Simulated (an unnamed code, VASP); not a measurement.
## Co in VASP and in the unnamed code

```xyz
4
Lattice="-2.4295 0.0000 0.0000 0.0000 0.0000 -3.9180 0.0000 -4.2080 0.0000" Properties=species:S:1:pos:R:3 pbc="T T T"
Co    0.0000    1.4027    0.9795
Co    1.2147    0.7013    2.9385
Co   -1.2147   -0.7013    0.9795
Co    0.0000   -1.4027    2.9385
```

Alike in both runs: task single point; functional LDA; k mesh 14 × 10 × 8; occupations gaussian, width 0.05 eV; collinear spin.

|  | VASP | unnamed code |
| --- | --- | --- |
| version | VASP 6.6.1 | unnamed code |
| potentials or method | VASP PAW LDA potentials, release 64 (Co) | scalar-relativistic, plane waves, PAW |
| plane-wave cutoff (eV) | 520 | 420 |
| valence electrons in the cell | 36 | 68 |

|  | VASP | unnamed code | unnamed code less VASP |
| --- | --- | --- | --- |
| gap on the k mesh at the Fermi level (eV) | none | none | - |
| pressure (GPa) | -1.3 | -0.2 | +1.13 |
| traceless stress, the component that is largest in VASP (GPa) | -0.12 | 0.13 | +0.254 |
| rms of the force components (eV/Å) | 0.006 | 0.007 | +0.0014 |
| net moment per atom (μB) | 1.49 | 1.51 | +0.023 |
| size of the moment on the site where the two differ most (μB) | 1.48 | 1.56 | +0.074 |

LDA's correlation is that of Perdew and Zunger in VASP and of Perdew and Wang (1992) in the unnamed code. Site moments also hang on the region over which each program counts them. Atom by atom the forces differ by 0.001 eV/Å (rms over components). A gap of «none» marks a metal or a gap that the smearing closes. VASP's potentials hold 36 valence electrons a cell and the unnamed code's 68, so a difference there can come from the potentials and not from the codes.

Run times:

- unnamed code: 135 s of wall time on 1 thread of an Arm Neoverse N1, started by `dft run input.yaml --threads 1 --pin off --max-ram 2560MiB --backend cpu --events-out ev --progress --plain --runs-dir out`.

Each time is that of a single run on a host shared with other jobs, which can slow it. A run may also have computed things that aren't shown. The unnamed code was a development build.
